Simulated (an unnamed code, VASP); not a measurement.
## One calculation of V, two programs

File INCAR:

```
SYSTEM = V
PREC = Accurate
ENCUT = 520
EDIFF = 1E-6
ISMEAR = -1
SIGMA = 0.1
LREAL = .FALSE.
LASPH = .TRUE.
NELM = 80
ALGO = Normal
ISIF = 2
LWAVE = .FALSE.
LCHARG = .FALSE.
GGA = RP
NBANDS = 26
```

File KPOINTS:

```
Automatic mesh
0
G
  9 9 15
  0 0 0
```

POSCAR

```
V
1.0
    4.6017317162      0.0000000000      0.0000000000
   -2.3008658581      3.9852165676      0.0000000000
    0.0000000000      0.0000000000      2.4766938687
V
3
Direct
    0.0000000000      1.0000000000      0.0000000000
    0.3333333333      0.6666666667      0.5000000000
    0.6666666667      0.3333333333      0.5000000000
```

Input for the unnamed code:

```yaml
crystal:
  lattice:
    - [4.6017317162, 0.0, 0.0]
    - [-2.3008658581, 3.9852165676, 0.0]
    - [0.0, 0.0, 2.4766938687]
  atoms:
    - { symbol: V, position: [0.0, 1.0, 0.0] }
    - { symbol: V, position: [0.3333333333, 0.6666666667, 0.5] }
    - { symbol: V, position: [0.6666666667, 0.3333333333, 0.5] }
hamiltonian:
  xc: rpbe
  pseudopotentials:
    kind: paw
    paw:
      V: "pseudopotentials/V.paw"
basis:
  ecutwfc: 420
  fft_grid_basis: typed
kpoints:
  mp_grid: { grid: [9, 9, 15], shift: [0, 0, 0] }
magnetization:
  spin_polarized: false
scf:
  occupations: { method: fermi_dirac, width: 0.1 }
  lower_state_search: "off"
output:
  stress: true
```

Alike in both runs: task single point; functional RPBE; k mesh 9 × 9 × 15; occupations fermi-dirac, width 0.1 eV; no spin polarisation.

|  | VASP | unnamed code |
| --- | --- | --- |
| version | VASP 6.6.1 | unnamed code |
| potentials or method | VASP PAW PBE potentials, release 64 (V_sv) | plane waves (420 eV) with PAW, scalar-relativistic |
| plane-wave cutoff (eV) | 520 | 420 |
| valence electrons in the cell | 39 | 39 |

The unnamed code gave:

- pressure (GPa): -10.9
- traceless stress, the component that is largest in VASP (GPa): -0.03

Problem. Estimate VASP's values.

Solution. Pressure (GPa): -10.7; traceless stress, the component that is largest in VASP (GPa): 0.06.

VASP's potentials were made for PBE, not for RPBE.
